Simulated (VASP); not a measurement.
# Au in VASP: single point with PBE+D4

Aim: the single point of Au with PBE+D4.

Program: VASP 6.6.1. These are calculated values, not measurements. Logs are shortened: lines on timing, memory, paths and dates and some standing lists are left out, and cuts for length are marked.

## Step 1: The cell of the first run

The cell holds a slab with vacuum, 3 atoms: a = 2.893 Å, b = 2.893 Å, c = 28.643 Å, α = 90.00°, β = 90.00°, γ = 120.00°.

## Step 2: Single point, PBE+D4

INCAR reads:

```
SYSTEM = Au
PREC = Accurate ; ENCUT = 400
EDIFF = 1E-6 ; ISMEAR = 1
SIGMA = 0.1 ; LREAL = .FALSE.
LASPH = .TRUE. ; NELM = 120
ALGO = Normal ; ISIF = 2
LWAVE = .FALSE. ; LCHARG = .FALSE.
LDIPOL = .TRUE. ; IDIPOL = 3
DIPOL = 0.5 0.5 0.328 ; GGA = PE
IVDW = 13 ; NBANDS = 24
GGA_COMPAT = .FALSE. ; NELMDL = -8
```

KPOINTS reads:

```
regular mesh
0
G
  15 15 1
  0 0 0
```

POSCAR reads:

```
Au
1.0
    2.8932271192      0.0000000000      0.0000000000
   -1.4466135596      2.5056081842      0.0000000000
    0.0000000000      0.0000000000     28.6434134730
Au
3
Direct
    0.0000000000      0.0000000000      0.2443842808
    0.6666666667      0.3333333333      0.3283733443
    0.3333333333      0.6666666667      0.4119820007
```

Potentials or basis: VASP PAW PBE potentials, release 64 (Au).

Run with:

```
$ cat potpaw_PBE.64/Au/POTCAR > POTCAR
$ mpirun -np 1 vasp_std > vasp.out
```

OUTCAR:

```text
SYSTEM = Au
   PREC = Accurate
   ENCUT = 400
   EDIFF = 1E-6
   ISMEAR = 1
   LREAL = .FALSE.
   LASPH = .TRUE.
   NELM = 120
   ISIF = 2
   GGA = PE
   IVDW = 13
   NELMDL = -8

 ion  position               nearest neighbor table
   1  0.000  0.000  0.244-   2 2.93   2 2.93   2 2.93
   2  0.667  0.333  0.328-   3 2.92   3 2.92   3 2.92   1 2.93   1 2.93   1 2.93
   3  0.333  0.667  0.412-   2 2.92   2 2.92   2 2.92

  LATTYP: Found a hexagonal cell.
 ALAT       =     2.8932271192
 C/A-ratio  =     9.9001607177

  Lattice vectors:

 A1 = (   2.8932271192,   0.0000000000,   0.0000000000)
 A2 = (  -1.4466135596,   2.5056081842,   0.0000000000)
 A3 = (   0.0000000000,   0.0000000000,  28.6434134730)

Analysis of symmetry for initial positions (statically):
=====================================================================
 Subroutine PRICEL returns:
 Original cell was already a primitive cell.

 Routine SETGRP: Setting up the symmetry group for a
 hexagonal supercell.

 Subroutine GETGRP returns: Found  6 space group operations
 (whereof  6 operations were pure point group operations)
 out of a pool of 24 trial point group operations.

The static configuration has the point symmetry C_3v.

Analysis of symmetry for dynamics (positions and initial velocities):
=====================================================================
 Subroutine PRICEL returns:
 Original cell was already a primitive cell.

 Routine SETGRP: Setting up the symmetry group for a
 hexagonal supercell.

 Subroutine GETGRP returns: Found  6 space group operations
 (whereof  6 operations were pure point group operations)
 out of a pool of 24 trial point group operations.

The dynamic configuration has the point symmetry C_3v.

 Subroutine INISYM returns: Found  6 space group operations
 (whereof  6 operations are pure point group operations),
 and found     1 'primitive' translations

----------------------------------------------------------------------------------------

                                     Primitive cell

  volume of cell :     207.6445

  direct lattice vectors                    reciprocal lattice vectors
     2.893227119  0.000000000  0.000000000     0.345634808  0.199552349  0.000000000
    -1.446613560  2.505608184  0.000000000     0.000000000  0.399104699  0.000000000
     0.000000000  0.000000000 28.643413473     0.000000000  0.000000000  0.034912040

  length of vectors
     2.893227119  2.893227119 28.643413473     0.399104699  0.399104699  0.034912040

  position of ions in fractional coordinates (direct lattice)
     0.000000000  0.000000000  0.244384281
     0.666666667  0.333333333  0.328373344
     0.333333333  0.666666667  0.411982001

  ion indices of the primitive-cell ions
   primitive index   ion index
                 1           1
                 2           2
                 3           3

----------------------------------------------------------------------------------------

 KPOINTS: regular mesh

Automatic generation of k-mesh.
 Grid dimensions read from file:
 generate k-points for:   15   15    1

 Generating k-lattice:

  Cartesian coordinates                     Fractional coordinates (reciprocal lattice)
     0.023042321  0.013303490  0.000000000     0.066666667  0.000000000  0.000000000
     0.000000000  0.026606980  0.000000000     0.000000000  0.066666667  0.000000000
     0.000000000  0.000000000  0.034912040     0.000000000  0.000000000  1.000000000

  Length of vectors
     0.026606980  0.026606980  0.034912040

  Shift w.r.t. Gamma in fractional coordinates (k-lattice)
     0.000000000  0.000000000  0.000000000

 Subroutine IBZKPT returns following result:
 ===========================================

 Found     27 irreducible k-points:

 Following reciprocal coordinates:
            Coordinates               Weight
  0.000000  0.000000  0.000000      1.000000
  0.066667  0.000000  0.000000      6.000000
  0.133333  0.000000  0.000000      6.000000
  0.200000  0.000000  0.000000      6.000000
  0.266667  0.000000  0.000000      6.000000
  0.333333  0.000000  0.000000      6.000000
[... 16 lines left out ...]
  0.333333  0.200000  0.000000     12.000000
  0.400000  0.200000  0.000000      6.000000
 [... further k-points ...]
   k-points           NKPTS =     27   k-points in BZ     NKDIM =     27   number of bands    NBANDS=     24
   number of dos      NEDOS =    301   number of ions     NIONS =      3
   total plane-waves  NPLWV =  76800
   dimension x,y,z NGX =    20 NGY =   20 NGZ =  192
   dimension x,y,z NGXF=    40 NGYF=   40 NGZF=  384
   ions per type =               3
   NGX,Y,Z   is equivalent  to a cutoff of  11.49, 11.49, 11.14 a.u.
   NGXF,Y,Z  is equivalent  to a cutoff of  22.98, 22.98, 22.29 a.u.
 SYSTEM =  Au
   PREC   = accura    normal or accurate (medium, high low for compatibility)
   ISTART =      0    job   : 0-new  1-cont  2-samecut
   ICHARG =      2    charge: 1-file 2-atom 10-const
   ISPIN  =      1    spin polarized calculation?
   LNONCOLLINEAR =      F non collinear calculations
   LSORBIT =      F    spin-orbit coupling
   LASPH  =      T    aspherical Exc in radial PAW
   ENCUT  =  400.0 eV  29.40 Ry    5.42 a.u.   4.72  4.72 46.71*2*pi/ulx,y,z
   NELM   =    120;   NELMIN=  2; NELMDL= -8     # of ELM steps
   EDIFF  = 0.1E-05   stopping-criterion for ELM
   LREAL  =      F    real-space projection
   EDIFFG = 0.1E-04   stopping-criterion for IOM
   NSW    =      0    number of steps for IOM
   IBRION =     -1    ionic relax: 0-MD 1-quasi-New 2-CG
   NFREE  =      0    steps in history (QN), initial steepest desc. (CG)
   ISIF   =      2    stress and relaxation
   ISYM   =      2    0-nonsym 1-usesym 2-fastsym
   POTIM  = 0.5000    time-step for ionic-motion
   TEBEG  =    0.0;   TEEND  =   0.0 temperature during run
   PSTRESS=    0.0 pullay stress
   NELECT =      33.0000    total number of electrons
   NUPDOWN=      -1.0000    fix difference up-down
   EMIN   =  10.00;   EMAX   =-10.00  energy-range for DOS
   EFERMI =   0.00;   METHOD = LEGACY
   ISMEAR =     1;   SIGMA  =   0.10  broadening in eV -4-tet -1-fermi 0-gaus
   EFERMI_NEDOS =   21; number of points for ismear=-14 and -15
   IALGO  =     38    algorithm
   IMIX   =      4    mixing-type and parameters
     AMIX     =   0.40;   BMIX     =  1.00
     AMIX_MAG =   1.60;   BMIX_MAG =  1.00
  volume/ion in A,a.u.               =      69.21       467.08
  Fermi-wavevector in a.u.,A,eV,Ry     =   0.886760  1.675733 10.698845  0.786343
  Thomas-Fermi vector in A             =   2.007968
   LORBIT       =      0    0 simple, 1 ext, 2 COOP (PROOUT), +10 PAW based schemes
   GGA     = PE    functional components
   LHFCALC =     F    Hartree Fock is set to
   AEXX    =    0.0000 exact exchange contribution
   IVDW    =    13    specifies the selected vdW correction
   LEPSILON=     F    determine dielectric tensor
   LRPA    =     F    only Hartree local field effects (RPA)
 non-spin polarized calculation
 Methfessel and Paxton  Order N= 1 SIGMA  =   0.10
  energy-cutoff  :      400.00
  volume of cell :      207.64
 maximum number of plane-waves:      3799
 NGX is ok and might be reduce to    20

 dipolmoment           0.000000      0.000000      0.003118 electrons x Angstroem

 number of electron      33.0000006 magnetization

 dipolmoment           0.000000      0.000000     -0.000177 electrons x Angstroem

 Free energy of the ion-electron system (eV)
  ---------------------------------------------------
  ext. energy  EPLUGINS =         0.00000000
  ---------------------------------------------------
  free energy    TOTEN  =        -9.06925896 eV

  energy without entropy =       -9.06743233  energy(sigma->0) =       -9.06865008

 E-fermi :  -1.6304     XC(G=0):  -3.7509

 val. band max:       -1.6497493597   @ k =   0.1333   0.1333   0.0000
 cond. band min:      -1.5839761523   @ k =   0.2000   0.0667   0.0000
 fundamental gap:      0.0657732074
 Fermi energy:        -1.6304077585

 k-point     1 :       0.0000    0.0000    0.0000
  band No.  band energies     occupation
      1     -10.4028      2.00000
      2      -8.9055      2.00000
      3      -8.4757      2.00000
      4      -6.0828      2.00000
      5      -5.9093      2.00000
      6      -5.9093      2.00000
[... 16 lines left out ...]
     23       4.3713      0.00000
     24       4.5647      0.00000

 k-point     2 :       0.0667    0.0000    0.0000
  band No.  band energies     occupation
      1     -10.2670      2.00000
      2      -8.7685      2.00000
      3      -8.3524      2.00000
      4      -6.0753      2.00000
      5      -6.0041      2.00000
      6      -5.8372      2.00000
[... 16 lines left out ...]
     23       4.4794      0.00000
     24       4.6583      0.00000

 k-point     3 :       0.1333    0.0000    0.0000
  band No.  band energies     occupation
      1      -9.8764      2.00000
      2      -8.3865      2.00000
      3      -8.0135      2.00000
      4      -6.2475      2.00000
      5      -6.1187      2.00000
      6      -5.9992      2.00000
[... 16 lines left out ...]
     23       4.8036      0.00000
     24       4.9424      0.00000

 k-point     4 :       0.2000    0.0000    0.0000
  band No.  band energies     occupation
      1      -9.2938      2.00000
      2      -7.8970      2.00000
      3      -7.5851      2.00000
      4      -6.5295      2.00000
      5      -6.3097      2.00000
      6      -5.9702      2.00000
[... 16 lines left out ...]
     23       5.3409      0.00000
     24       5.4253      0.00000

 k-point     5 :       0.2667    0.0000    0.0000
  band No.  band energies     occupation
      1      -8.6704      2.00000
      2      -7.6398      2.00000
      3      -7.3474      2.00000
      4      -6.8261      2.00000
      5      -6.2715      2.00000
      6      -5.9940      2.00000
[... 16 lines left out ...]
     23       6.0642      0.00000
     24       6.1240      0.00000

 k-point     6 :       0.3333    0.0000    0.0000
  band No.  band energies     occupation
      1      -8.2478      2.00000
      2      -7.6912      2.00000
      3      -7.4019      2.00000
      4      -7.1096      2.00000
      5      -6.2154      2.00000
      6      -5.9599      2.00000
[... 16 lines left out ...]
     23       6.2733      0.00000
     24       6.8471      0.00000
[... 379 lines left out ...]
 k-point    21 :       0.2000    0.2000    0.0000
  band No.  band energies     occupation
      1      -7.7914      2.00000
      2      -7.2658      2.00000
      3      -6.8759      2.00000
      4      -6.7327      2.00000
      5      -6.2884      2.00000
      6      -6.1753      2.00000
[... 16 lines left out ...]
     23       6.5979      0.00000
     24       6.9936      0.00000

 k-point    22 :       0.2667    0.2000    0.0000
  band No.  band energies     occupation
      1      -7.4731      2.00000
      2      -7.3177      2.00000
      3      -7.0142      2.00000
      4      -6.5850      2.00000
      5      -6.3327      2.00000
      6      -6.2321      2.00000
[... 16 lines left out ...]
     23       6.7411      0.00000
     24       7.4088      0.00000

 k-point    23 :       0.3333    0.2000    0.0000
  band No.  band energies     occupation
      1      -7.3937      2.00000
      2      -7.3692      2.00000
      3      -7.1084      2.00000
      4      -6.6457      2.00000
      5      -6.4035      2.00000
      6      -6.0547      2.00000
[... 16 lines left out ...]
     23       7.5023      0.00000
     24       7.8012      0.00000

 k-point    24 :       0.4000    0.2000    0.0000
  band No.  band energies     occupation
      1      -7.3959      2.00000
      2      -7.3824      2.00000
      3      -7.1358      2.00000
      4      -6.6839      2.00000
      5      -6.4309      2.00000
      6      -5.9641      2.00000
[... 16 lines left out ...]
     23       7.6599      0.00000
     24       7.9059      0.00000

 [... further k-points ...]

------------------------ aborting loop because EDIFF is reached ----------------------------------------

 vacuum level on the upper side and lower side of the slab       (xc-potential included)        -0.167        -0.164

  DFT-D4 for vdW energy calculation

  Edisp (eV):   -1.46062

  FORCE on cell =-STRESS in cart. coord.  units (eV):
  Direction    XX          YY          ZZ          XY          YZ          ZX
  --------------------------------------------------------------------------------------
  -------------------------------------------------------------------------------------
  Total      -2.35072    -2.35072    -0.08097    -0.00000     0.00000     0.00000
  in kB     -18.13804   -18.13804    -0.62477    -0.00000     0.00000     0.00000
  external pressure =      -12.30 kB  Pullay stress =        0.00 kB

 VOLUME and BASIS-vectors are now :
 -----------------------------------------------------------------------------
  energy-cutoff  :      400.00
  volume of cell :      207.64
      direct lattice vectors                 reciprocal lattice vectors
     2.893227119  0.000000000  0.000000000     0.345634808  0.199552349  0.000000000
    -1.446613560  2.505608184  0.000000000     0.000000000  0.399104699  0.000000000
     0.000000000  0.000000000 28.643413473     0.000000000  0.000000000  0.034912040

 POSITION                                       TOTAL-FORCE (eV/Angst)
 -----------------------------------------------------------------------------------
      0.00000      0.00000      7.00000         0.000000      0.000000      0.032104
      1.44661      0.83520      9.40573        -0.000000      0.000000     -0.039425
     -0.00000      1.67041     11.80057        -0.000000     -0.000000      0.007321
 -----------------------------------------------------------------------------------
    total drift:                               -0.000000     -0.000000      0.000019

  FREE ENERGIE OF THE ION-ELECTRON SYSTEM (eV)
  ---------------------------------------------------
  free  energy   TOTEN  =       -10.5298825570 eV

  energy  without entropy=      -10.5280559244  energy(sigma->0) =      -10.52927368

 vacuum level on the upper side and lower side of the slab         3.429         3.432
```

It took 1.9 min on 1 thread of Intel Xeon (Emerald Rapids), shared host; peak memory 0.28 GiB.

Results:

| Item | Value |
| --- | --- |
| Free energy | -10.5299 eV |
| Largest force | 0.039 eV/Å |
| Band gap on the k mesh | zero (an odd number of electrons rules out a gap without spin polarisation) |
| Dispersion energy per atom | -0.487 eV |

Forces on the atoms (eV/Å):
```
Au   0.000  0.000  0.032
Au   0.000  0.000 -0.039
Au   0.000  0.000  0.007
```

Caveat: spin-orbit coupling is left out, which moves the levels of the heavy elements.

The gap in the log of VASP goes by the Fermi energy; the results here count the filled bands.